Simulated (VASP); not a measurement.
Wanted: the native input for a VASP 6.6.1 run.

```yaml
Task: single point
Functional: r2SCAN
Potentials_or_basis: VASP PAW PBE potentials, release 64 (Fe)
Cutoff: 520 eV
k_mesh: 16 × 16 × 16
Occupations: gaussian, width 0.3 eV
Spin: no spin polarisation
Dipole_correction: no
Further_INCAR_settings: ALGO = Normal; EDIFF = 1e-07; NBANDS = 10
```

Crystal: Fe.

```xyz
1
Lattice="-1.3650 1.3650 1.3650 1.3650 -1.3650 1.3650 1.3650 1.3650 -1.3650" Properties=species:S:1:pos:R:3 pbc="T T T"
Fe    0.0000    0.0000    0.0000
```

One way to write it, as run:

POSCAR

```
Fe
1.0
   -1.3650158294      1.3650158294      1.3650158294
    1.3650158294     -1.3650158294      1.3650158294
    1.3650158294      1.3650158294     -1.3650158294
Fe
1
Direct
    0.0000000000      0.0000000000      0.0000000000
```

INCAR.step1

```
SYSTEM = Fe
PREC = Accurate ; ENCUT = 520
ISMEAR = 0 ; SIGMA = 0.3
LREAL = .FALSE. ; LASPH = .TRUE.
NELM = 60 ; NBANDS = 10
GGA = PE ; ALGO = Normal
EDIFF = 1E-4 ; LWAVE = .TRUE.
LCHARG = .FALSE.
```

INCAR.step2

```
SYSTEM = Fe
PREC = Accurate ; ENCUT = 520
EDIFF = 1E-7 ; ISMEAR = 0
SIGMA = 0.3 ; LREAL = .FALSE.
LASPH = .TRUE. ; NELM = 60
ALGO = Normal ; ISIF = 2
LWAVE = .FALSE. ; LCHARG = .FALSE.
METAGGA = R2SCAN ; LMIXTAU = .TRUE.
NBANDS = 10 ; ISTART = 1
```

KPOINTS

```
regular mesh
0
G
  16 16 16
  0 0 0
```

Potentials or basis: VASP PAW PBE potentials, release 64 (Fe).

The run is started by

```sh
$ cat potpaw_PBE.64/Fe/POTCAR > POTCAR
$ cp INCAR.step1 INCAR
$ mpirun -np 1 vasp_std > vasp.out
$ cp INCAR.step2 INCAR
$ mpirun -np 1 vasp_std > vasp.out
```

It gave:

```
Pressure               : 1.1 GPa
Band gap on the k mesh : zero (band 4 reaches 7.99 eV, above the bottom of band 5 at 5.87 eV)
```

Caveat: the PAW data sets were made with another functional, which shifts forces and pressure a little; the run has no spin polarisation.

It took 98 s on 1 thread of Intel Xeon 8259CL, with other jobs on the host, peak memory 0.13 GiB.
